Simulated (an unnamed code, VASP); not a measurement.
## Cs in VASP and in the unnamed code

```
CELL_PARAMETERS angstrom
0.00000 3.85708 3.85708
3.85708 0.00000 3.85708
3.85708 3.85708 0.00000
ATOMIC_POSITIONS crystal
Cs 0.00000 0.00000 0.00000
```

Alike in both runs: task single point; functional PBEsol; k mesh 10 × 10 × 10; occupations gaussian, width 0.05 eV; no spin polarisation.

|  | VASP | unnamed code |
| --- | --- | --- |
| version | VASP 6.6.1 | unnamed code |
| potentials or method | VASP PAW PBE potentials, release 64 (Cs_sv) | scalar-relativistic, plane waves, PAW |
| plane-wave cutoff (eV) | 500 | 420 |
| valence electrons in the cell | 9 | 9 |

|  | VASP | unnamed code | unnamed code less VASP |
| --- | --- | --- | --- |
| gap on the k mesh at the Fermi level (eV) | none | none | - |
| pressure (GPa) | -0.1 | -0.1 | +0.01 |

VASP's potentials were made for PBE, not for PBEsol. A gap of «none» marks a metal or a gap that the smearing closes.

Spin-orbit coupling is off throughout.

Run times:

|  | VASP | unnamed code |
| --- | --- | --- |
| wall time | not given | 5.4 s |
| run on | 1 core | 1 thread |
| processor | AMD EPYC 7R13 | Arm Neoverse N1 |
| launch command | `mpirun -np 1 vasp_std > vasp.out` | `dft run input.yaml --threads 1 --pin off --max-ram 2560MiB --backend cpu --events-out ev --progress --plain --runs-dir out` |

Each time is that of a single run on a shared host, so it is rough. A run may also have computed things that aren't shown. The unnamed code was a development build.
